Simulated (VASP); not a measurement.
Set up this calculation in VASP 6.6.1, as the native input.

* Task: single point
* Functional: PBE
* Potentials or basis: VASP PAW PBE potentials, release 64 (Ba_sv, Mg)
* Cutoff: 600 eV
* k mesh: 3 × 3 × 3
* Occupations: gaussian, width 0.2 eV
* Spin: no spin polarisation
* Dipole correction: no
* Further INCAR settings: ALGO = Normal; EDIFF = 1e-06; NBANDS = 25

The structure of Ba3Mg2 lies in POSCAR:

```
Ba3Mg2
1.0
    8.4006069010      0.0000000000      0.0000000000
   -4.2003034505      7.2751389835      0.0000000000
    0.0000000000      0.0000000000      4.0309981589
Ba Mg
3 2
Direct
    0.4846169483      0.5153830517      0.0000000000
    0.4846169483      0.9692338967      0.0000000000
    0.0307661033      0.5153830517      0.0000000000
    0.0000000000      0.0000000000      0.5000000000
    0.6666666667      0.3333333333      0.5000000000
```

The cell was generated, and may not be a known phase.

These files were run (other wordings do the same):

INCAR

```
SYSTEM = Ba3Mg2
ALGO     = Normal         ! electronic algorithm
EDIFF    = 1E-6           ! SCF threshold, eV
ENCUT    = 600            ! plane-wave cutoff, eV
GGA      = PE             ! functional
GGA_COMPAT= .False.      
ISIF     = 2              ! what is computed and relaxed
ISMEAR   = 0              ! smearing method
LASPH    = .True.         ! aspherical terms in the spheres
LCHARG   = .True.         ! write CHGCAR
LELF     = .True.         ! ELF
LREAL    = .False.        ! projectors in reciprocal space
LVHAR    = .True.       
LWAVE    = .False.        ! write WAVECAR
NBANDS   = 25             ! bands
NELM     = 120            ! most SCF steps
PREC     = Accurate       ! precision mode
SIGMA    = 0.2            ! smearing width, eV
```

KPOINTS

```
k-points
0
Gamma
  3 3 3
  0 0 0
```

Potentials or basis: VASP PAW PBE potentials, release 64 (Ba_sv, Mg).

The run is started by

```sh
$ cat potpaw_PBE.64/Ba_sv/POTCAR potpaw_PBE.64/Mg/POTCAR > POTCAR
$ mpirun -np 1 vasp_std > vasp.out
```

It gave:

- Pressure: 0.2 GPa
- Largest force: 0.019 eV/Å

Caveat: the k points lie up to 0.52 Å⁻¹ apart.

Run time: 65 s on 1 thread of Intel Xeon 8481C (shared host), peak memory 0.39 GiB.
